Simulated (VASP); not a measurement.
A run of VASP 6.6.1 is set up as follows.

Contents of INCAR:

```
SYSTEM = PdPt
  PREC = Accurate
  ENCUT = 520
  EDIFF = 1E-8
  ISMEAR = -1
  SIGMA = 0.05
  LREAL = .False.
  LASPH = .True.
  NELM = 100
  ALGO = Normal
  ISIF = 2
  LWAVE = .False.
  LCHARG = .False.
  GGA = CA
  LEFG = .True.
  NBANDS = 17
```

Contents of KPOINTS:

```
regular mesh
0
Gamma
  13 13 13
  0 0 0
```

File POSCAR:

```
PdPt
1.0
    1.3834012978      0.7987071117      4.5603668681
   -1.3834012978      0.7987071117      4.5603668681
    0.0000000000     -1.5974142234      4.5603668681
Pd Pt
1 1
Direct
   -0.0450000000     -0.0450000000      0.0450000000
    0.5450000000      0.5450000000      0.4550000000
```

Potentials or basis: VASP PAW LDA potentials, release 64 (Pd, Pt).

Launch:

```bash
$ cat potpaw_LDA.64/Pd/POTCAR potpaw_LDA.64/Pt/POTCAR > POTCAR
$ mpirun -np 1 vasp_std > vasp.out
```

**Question.** Estimate the band gap on the k mesh.

**Answer.** Zero (bands 10 and 11 overlap by 1.24 eV).

**Question.** Predict the largest force.

**Answer.** 6.026 eV/Å.

Stress tensor (GPa, compression positive):
```
 1.04  0.00  0.00
 0.00 19.34 15.38
 0.00 15.38 29.52
```

Caveat: the cell differs from its parent crystal (shortest bond scaled by 0.82); the stress differs along the axes, from 1 to 30 GPa; without QUAD_EFG the Cq values of the log hold for a quadrupole moment of 1 mb, not for the nuclei; spin-orbit coupling is left out, which moves the levels of the heavy elements; forces of over 1 eV/Å act on the atoms, so gaps and moduli don't describe the material at rest.

The VASP run behind this (2 atoms in its input) needed 7.9 min (wall time) on one MPI rank of Intel Xeon Platinum 8259CL (Skylake/Cascade Lake). The host was shared with other jobs, which can slow a run.
